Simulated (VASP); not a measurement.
# Sc3GeB (P1) in VASP: single point with r2SCAN

Aim: the single point of Sc3GeB with r2SCAN.

Program: VASP 6.6.1. These are calculated values, not measurements. Logs are shortened: lines on timing, memory, paths and dates and some standing lists are left out, and cuts for length are marked.

## (1) The cell of the first run

The typed cell holds 5 atoms: a = 4.500 Å, b = 4.384 Å, c = 4.463 Å, α = 92.35°, β = 89.36°, γ = 92.33°.

## (2) Single point, r2SCAN

Input file POSCAR:

```
Sc3GeB
1.0
    4.4995210500     -0.0902378700      0.0241385900
   -0.0902378700      4.3825480100     -0.0904269300
    0.0241385900     -0.0904269300      4.4619882300
Sc Ge B
3 1 1
Direct
    0.9912280000      0.4783340000      0.4741960000
    0.5152160000      0.0088250000      0.4851400000
    0.4770670000      0.5044710000      0.0378240000
    0.0072930000      0.9654370000      0.9871540000
    0.5051320000      0.5223250000      0.5055320000
```

Input file INCAR.step1:

```
PREC = Accurate
ENCUT = 520
ISMEAR = -5
SIGMA = 0.0335
LREAL = False
LASPH = True
NELM = 100
LMAXMIX = 4
GGA = PE
ALGO = Normal
EDIFF = 1E-4
LWAVE = True
LCHARG = False
```

Input file INCAR.step2:

```
PREC = Accurate
ENCUT = 520
EDIFF = 1E-7
ISMEAR = -1
SIGMA = 0.0335
LREAL = False
LASPH = True
NELM = 100
ALGO = Normal
ISIF = 2
LWAVE = False
LCHARG = False
LMAXMIX = 4
METAGGA = R2SCAN
LMIXTAU = True
LORBIT = 11
ISTART = 1
```

Input file KPOINTS:

```
Automatic mesh
0
Gamma
  4 4 4
  0.5 0.5 0
```

Potentials or basis: VASP PAW PBE potentials, release 64 (Sc_sv, Ge_d, B).

On the command line:

```console
$ cat potpaw_PBE.64/Sc_sv/POTCAR potpaw_PBE.64/Ge_d/POTCAR potpaw_PBE.64/B/POTCAR > POTCAR
$ cp INCAR.step1 INCAR
$ mpirun -np 1 vasp_std > vasp.out
$ cp INCAR.step2 INCAR
$ mpirun -np 1 vasp_std > vasp.out
```

OUTCAR:

```text
PREC = Accurate
   ENCUT = 520
   EDIFF = 1E-7
   ISMEAR = -1
   LREAL = False
   LASPH = True
   NELM = 100
   ISIF = 2
   METAGGA = R2SCAN
   LORBIT = 11
   ISTART = 1

 ion  position               nearest neighbor table
   1  0.991  0.478  0.474-   5 2.21   5 2.32   2 2.91   3 2.91   3 3.05   4 3.07   4 3.07   4 3.11
                             2 3.19   2 3.22   2 3.24   3 3.35   3 3.40
   2  0.515  0.009  0.485-   5 2.14   5 2.25   1 2.91   3 2.92   3 3.02   4 3.13   1 3.19   1 3.22
                             3 3.23   1 3.24   3 3.38
   3  0.477  0.504  0.038-   5 2.09   5 2.38   1 2.91   2 2.92   4 3.00   2 3.02   1 3.05   4 3.08
                             4 3.11   2 3.23   1 3.35   2 3.38   1 3.40
   4  0.007  0.965  0.987-   3 3.00   1 3.07   1 3.07   3 3.08   1 3.11   3 3.11   2 3.13
   5  0.505  0.522  0.506-   3 2.09   2 2.14   1 2.21   2 2.25   1 2.32   3 2.38

  LATTYP: Found a triclinic cell.
 ALAT       =     4.5004905537
 B/A-ratio  =     1.4004390556
 C/A-ratio  =     0.9742070296
 COS(alpha) =     0.0000622180
 COS(beta)  =     0.0407298819
 COS(gamma) =     0.7061478846

  Lattice vectors:

 A1 = (  -4.4995210500,   0.0902378700,  -0.0241385900)
 A2 = (  -4.4753824600,  -0.0001890600,   4.4378496400)
 A3 = (  -0.0902378700,   4.3825480100,  -0.0904269300)

Analysis of symmetry for initial positions (statically):
=====================================================================
 Subroutine PRICEL returns:
 Original cell was already a primitive cell.

 Routine SETGRP: Setting up the symmetry group for a
 triclinic supercell.

 Subroutine GETGRP returns: Found  1 space group operations
 (whereof  1 operations were pure point group operations)
 out of a pool of  2 trial point group operations.

The static configuration has the point symmetry C_1 .

Analysis of symmetry for dynamics (positions and initial velocities):
=====================================================================
 Subroutine PRICEL returns:
 Original cell was already a primitive cell.

 Routine SETGRP: Setting up the symmetry group for a
 triclinic supercell.

 Subroutine GETGRP returns: Found  1 space group operations
 (whereof  1 operations were pure point group operations)
 out of a pool of  2 trial point group operations.

The dynamic configuration has the point symmetry C_1 .

 Subroutine INISYM returns: Found  1 space group operations
 (whereof  1 operations are pure point group operations),
 and found     1 'primitive' translations

----------------------------------------------------------------------------------------

                                     Primitive cell

  volume of cell :      87.9123

  direct lattice vectors                    reciprocal lattice vectors
     4.499521050 -0.090237870  0.024138590     0.222343189  0.004555194 -0.001110523
    -0.090237870  4.382548010 -0.090426930     0.004555194  0.228366540  0.004603448
     0.024138590 -0.090426930  4.461988230    -0.001110523  0.004603448  0.224214639

  length of vectors
     4.500490554  4.384409534  4.462969714     0.222392618  0.228458351  0.224264642

  position of ions in fractional coordinates (direct lattice)
     0.991228000  0.478334000  0.474196000
     0.515216000  0.008825000  0.485140000
     0.477067000  0.504471000  0.037824000
     0.007293000  0.965437000  0.987154000
     0.505132000  0.522325000  0.505532000

  ion indices of the primitive-cell ions
   primitive index   ion index
                 1           1
                 2           2
                 3           3
                 4           4
                 5           5

----------------------------------------------------------------------------------------

 KPOINTS: Automatic mesh

Automatic generation of k-mesh.
 Grid dimensions read from file:
 generate k-points for:    4    4    4

 Generating k-lattice:

  Cartesian coordinates                     Fractional coordinates (reciprocal lattice)
     0.055585797  0.001138798 -0.000277631     0.250000000  0.000000000 -0.000000000
     0.001138798  0.057091635  0.001150862    -0.000000000  0.250000000  0.000000000
    -0.000277631  0.001150862  0.056053660    -0.000000000  0.000000000  0.250000000

  Length of vectors
     0.055598155  0.057114588  0.056066160

  Shift w.r.t. Gamma in fractional coordinates (k-lattice)
     0.500000000  0.500000000  0.000000000

 Subroutine IBZKPT returns following result:
 ===========================================

 Found     32 irreducible k-points:

 Following reciprocal coordinates:
            Coordinates               Weight
  0.125000  0.125000  0.000000      2.000000
  0.375000  0.125000  0.000000      2.000000
 -0.375000  0.125000  0.000000      2.000000
 -0.125000  0.125000  0.000000      2.000000
  0.125000  0.375000 -0.000000      2.000000
  0.375000  0.375000  0.000000      2.000000
[... 16 lines left out ...]
 -0.375000 -0.125000  0.250000      2.000000
 -0.125000 -0.125000  0.250000      2.000000
 [... further k-points ...]
   k-points           NKPTS =     32   k-points in BZ     NKDIM =     32   number of bands    NBANDS=     30
   number of dos      NEDOS =    301   number of ions     NIONS =      5
   total plane-waves  NPLWV =  46656
   dimension x,y,z NGX =    36 NGY =   36 NGZ =   36
   dimension x,y,z NGXF=    72 NGYF=   72 NGZF=   72
   ions per type =               3   1   1
   NGX,Y,Z   is equivalent  to a cutoff of  13.30, 13.65, 13.41 a.u.
   NGXF,Y,Z  is equivalent  to a cutoff of  26.60, 27.30, 26.82 a.u.
 SYSTEM =  unknown system
   PREC   = accura    normal or accurate (medium, high low for compatibility)
   ISTART =      1    job   : 0-new  1-cont  2-samecut
   ICHARG =      0    charge: 1-file 2-atom 10-const
   ISPIN  =      1    spin polarized calculation?
   LNONCOLLINEAR =      F non collinear calculations
   LSORBIT =      F    spin-orbit coupling
   LASPH  =      T    aspherical Exc in radial PAW
   ENCUT  =  520.0 eV  38.22 Ry    6.18 a.u.   8.37  8.15  8.30*2*pi/ulx,y,z
   NELM   =    100;   NELMIN=  2; NELMDL=  0     # of ELM steps
   EDIFF  = 0.1E-06   stopping-criterion for ELM
   LREAL  =      F    real-space projection
   EDIFFG = 0.1E-05   stopping-criterion for IOM
   NSW    =      0    number of steps for IOM
   IBRION =     -1    ionic relax: 0-MD 1-quasi-New 2-CG
   NFREE  =      0    steps in history (QN), initial steepest desc. (CG)
   ISIF   =      2    stress and relaxation
   ISYM   =      2    0-nonsym 1-usesym 2-fastsym
   POTIM  = 0.5000    time-step for ionic-motion
   TEBEG  =    0.0;   TEEND  =   0.0 temperature during run
   PSTRESS=    0.0 pullay stress
   NELECT =      50.0000    total number of electrons
   NUPDOWN=      -1.0000    fix difference up-down
   EMIN   =  10.00;   EMAX   =-10.00  energy-range for DOS
   EFERMI =   0.00;   METHOD = LEGACY
   ISMEAR =    -1;   SIGMA  =   0.03  broadening in eV -4-tet -1-fermi 0-gaus
   EFERMI_NEDOS =   21; number of points for ismear=-14 and -15
   IALGO  =     38    algorithm
   IMIX   =      4    mixing-type and parameters
     AMIX     =   0.40;   BMIX     =  1.00
     AMIX_MAG =   1.60;   BMIX_MAG =  1.00
  volume/ion in A,a.u.               =      17.58       118.65
  Fermi-wavevector in a.u.,A,eV,Ry     =   1.356381  2.563188 25.031574  1.839769
  Thomas-Fermi vector in A             =   2.483389
   LORBIT       =     11    0 simple, 1 ext, 2 COOP (PROOUT), +10 PAW based schemes
   METAGGA = R2SCAN    functional components
   LHFCALC =     F    Hartree Fock is set to
   AEXX    =    0.0000 exact exchange contribution
   IVDW    =     0    specifies the selected vdW correction
   LEPSILON=     F    determine dielectric tensor
   LRPA    =     F    only Hartree local field effects (RPA)
 non-spin polarized calculation
  energy-cutoff  :      520.00
  volume of cell :       87.91
 maximum number of plane-waves:      2385
 NGX is ok and might be reduce to    36
   NGX = 17   NGY = 17   NGZ = 17

 number of electron      50.0000002 magnetization

 Free energy of the ion-electron system (eV)
  ---------------------------------------------------
  ext. energy  EPLUGINS =         0.00000000
  ---------------------------------------------------
  free energy    TOTEN  =       -57.49817292 eV

  energy without entropy =      -57.49480140  energy(sigma->0) =      -57.49648716

 E-fermi :   5.0532     XC(G=0): -11.5475

 val. band max:        5.0141330484   @ k =  -0.1250   0.1250   0.0000
 cond. band min:       5.0816823108   @ k =  -0.1250   0.1250   0.0000
 fundamental gap:      0.0675492624
 Fermi energy:         5.0532148595

 k-point     1 :       0.1250    0.1250    0.0000
  band No.  band energies     occupation
      1     -46.0140      2.00000
      2     -45.8834      2.00000
      3     -45.8212      2.00000
      4     -23.9409      2.00000
      5     -23.8551      2.00000
      6     -23.8503      2.00000
[... 22 lines left out ...]
     29       6.8360      0.00000
     30       7.4273      0.00000

 k-point     2 :       0.3750    0.1250    0.0000
  band No.  band energies     occupation
      1     -45.9962      2.00000
      2     -45.9019      2.00000
      3     -45.8205      2.00000
      4     -23.8656      2.00000
      5     -23.8299      2.00000
      6     -23.8095      2.00000
[... 22 lines left out ...]
     29       7.1439      0.00000
     30       7.6492      0.00000

 k-point     3 :      -0.3750    0.1250    0.0000
  band No.  band energies     occupation
      1     -45.9983      2.00000
      2     -45.8990      2.00000
      3     -45.8212      2.00000
      4     -23.9245      2.00000
      5     -23.8326      2.00000
      6     -23.7955      2.00000
[... 22 lines left out ...]
     29       7.0717      0.00000
     30       7.6635      0.00000

 k-point     4 :      -0.1250    0.1250    0.0000
  band No.  band energies     occupation
      1     -46.0156      2.00000
      2     -45.8810      2.00000
      3     -45.8221      2.00000
      4     -23.9784      2.00000
      5     -23.8632      2.00000
      6     -23.8250      2.00000
[... 22 lines left out ...]
     29       6.7906      0.00000
     30       7.3678      0.00000

 k-point     5 :       0.1250    0.3750   -0.0000
  band No.  band energies     occupation
      1     -46.0033      2.00000
      2     -45.8763      2.00000
      3     -45.8389      2.00000
      4     -23.8761      2.00000
      5     -23.8305      2.00000
      6     -23.8132      2.00000
[... 22 lines left out ...]
     29       7.1528      0.00000
     30       7.6851      0.00000
[... 526 lines left out ...]
     29       7.1592      0.00000
     30       7.5693      0.00000

 k-point    22 :       0.3750   -0.1250    0.2500
  band No.  band energies     occupation
      1     -45.9974      2.00000
      2     -45.8934      2.00000
      3     -45.8275      2.00000
      4     -23.9593      2.00000
      5     -23.8486      2.00000
      6     -23.8020      2.00000
[... 22 lines left out ...]
     29       7.0899      0.00000
     30       7.7466      0.00000

 k-point    23 :      -0.3750   -0.1250    0.2500
  band No.  band energies     occupation
      1     -45.9949      2.00000
      2     -45.8968      2.00000
      3     -45.8267      2.00000
      4     -23.8851      2.00000
      5     -23.8576      2.00000
      6     -23.8220      2.00000
[... 22 lines left out ...]
     29       7.0733      0.00000
     30       7.7717      0.00000

 k-point    24 :      -0.1250   -0.1250    0.2500
  band No.  band energies     occupation
      1     -46.0096      2.00000
      2     -45.8815      2.00000
      3     -45.8274      2.00000
      4     -23.9197      2.00000
      5     -23.8591      2.00000
      6     -23.8147      2.00000
[... 22 lines left out ...]
     29       7.1106      0.00000
     30       7.3407      0.00000

 [... further k-points ...]

------------------------ aborting loop because EDIFF is reached ----------------------------------------

  FORCE on cell =-STRESS in cart. coord.  units (eV):
  Direction    XX          YY          ZZ          XY          YZ          ZX
  --------------------------------------------------------------------------------------
  -------------------------------------------------------------------------------------
  Total        3.5730766      7.0079086      5.4690069      1.5021887      1.3210140     -0.3592666
  in kB       65.1183343    127.7171979     99.6711392     27.3769745     24.0751150     -6.5475345
  external PRESSURE =      97.5022238 kB  Pullay stress =       0.0000000 kB

 VOLUME and BASIS-vectors are now :
 -----------------------------------------------------------------------------
  energy-cutoff  :      520.00
  volume of cell :       87.91
      direct lattice vectors                 reciprocal lattice vectors
     4.499521050 -0.090237870  0.024138590     0.222343189  0.004555194 -0.001110523
    -0.090237870  4.382548010 -0.090426930     0.004555194  0.228366540  0.004603448
     0.024138590 -0.090426930  4.461988230    -0.001110523  0.004603448  0.224214639

 POSITION                                       TOTAL-FORCE (eV/Angst)
 -----------------------------------------------------------------------------------
      4.42833      1.96400      2.09653         0.624957      0.571500      1.023290
      2.32914     -0.05169      2.17633        -0.416461      0.115118      0.893361
      2.10196      2.16440      0.13467         0.289594     -0.033726     -3.284283
     -0.03048      4.14115      4.31754        -0.085581      0.522385      0.238021
      2.23792      2.19782      2.22064        -0.412510     -1.175277      1.129610
 -----------------------------------------------------------------------------------
    total drift:                               -0.001517      0.001101     -0.000935

  FREE ENERGIE OF THE ION-ELECTRON SYSTEM (eV)
  ---------------------------------------------------
  free  energy   TOTEN  =       -57.4981729240 eV

  energy  without entropy=      -57.4948014005  energy(sigma->0) =      -57.49648716

 total charge

# of ion       s       p       d       tot
------------------------------------------
    1        2.227   6.192   1.130   9.549
    2        2.239   6.206   1.173   9.619
    3        2.238   6.205   1.174   9.617
    4        1.080   1.273   9.969  12.321
    5        0.815   1.231   0.000   2.046
--------------------------------------------------
tot          8.599  21.108  13.446  43.153
```

Run time: 4.6 min. Hardware: 1 thread of Intel Xeon Platinum 8488C (Sapphire Rapids), shared host; peak memory 0.27 GiB.

What came out:

```
Free energy                                           : -57.4982 eV
Pressure                                              : 9.8 GPa
Largest force                                         : 3.297 eV/Å
Band gap on the k mesh                                : 0.07 eV
Valence electrons inside the program's atomic spheres : Sc 9.55, 9.62 (each value once); Ge 12.32; B 2.05
```

Forces in eV/Å, atoms in the order of the input:
```
Sc   0.625  0.572  1.023
Sc  -0.416  0.115  0.893
Sc   0.290 -0.034 -3.284
Ge  -0.086  0.522  0.238
B   -0.413 -1.175  1.130
```

Caveat: the cell stands under pressure; the PAW data sets were made with another functional, which shifts forces and pressure a little; a shifted mesh leaves out Γ, where band edges can lie.
